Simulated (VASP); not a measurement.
Set up this calculation in VASP 6.6.1, as the native input.

```yaml
Task: single point
Functional: PBEsol
Potentials_or_basis: VASP PAW PBE potentials, release 64 (Te)
Cutoff: 520 eV
k_mesh: 12 × 12 × 8
Occupations: gaussian, width 0.1 eV
Spin: no spin polarisation
Dipole_correction: no
Further_INCAR_settings: ALGO = Normal; EDIFF = 1e-07; NBANDS = 16
```

The structure of Te lies in POSCAR:

```
Te
1.0
    4.4474244887      0.0000000000      0.0000000000
   -2.2237122443      3.8515825886      0.0000000000
    0.0000000000      0.0000000000      5.9481404516
Te
3
Direct
    0.2728366973      0.0000000000      0.3333333333
    0.0000000000      0.2728366973      0.6666666667
    0.7271633027      0.7271633027      0.0000000000
```

One way to write it, as run:

INCAR

```
SYSTEM = Te
PREC = Accurate
ENCUT = 520
EDIFF = 1E-7
ISMEAR = 0
SIGMA = 0.1
LREAL = .FALSE.
LASPH = .TRUE.
NELM = 100
ALGO = Normal
ISIF = 2
LWAVE = .FALSE.
LCHARG = .TRUE.
GGA = PS
LELF = .TRUE.
LVHAR = .TRUE.
NBANDS = 16
```

KPOINTS

```
Automatic mesh
0
G
  12 12 8
  0 0 0
```

Potentials or basis: VASP PAW PBE potentials, release 64 (Te).

Launch:

```bash
$ cat potpaw_PBE.64/Te/POTCAR > POTCAR
$ mpirun -np 1 vasp_std > vasp.out
```

It gave:

```
Pressure               : -1.4 GPa
Largest force          : 0.023 eV/Å
Band gap on the k mesh : 0.11 eV
```

Caveat: the PAW data sets were made with another functional, which shifts forces and pressure a little; spin-orbit coupling is left out, which moves the levels of the heavy elements.

Wall time 94 s on 1 thread of Intel(R) Xeon(R) 6975P-C (Granite Rapids), with other jobs on the host, peak memory 0.33 GiB.
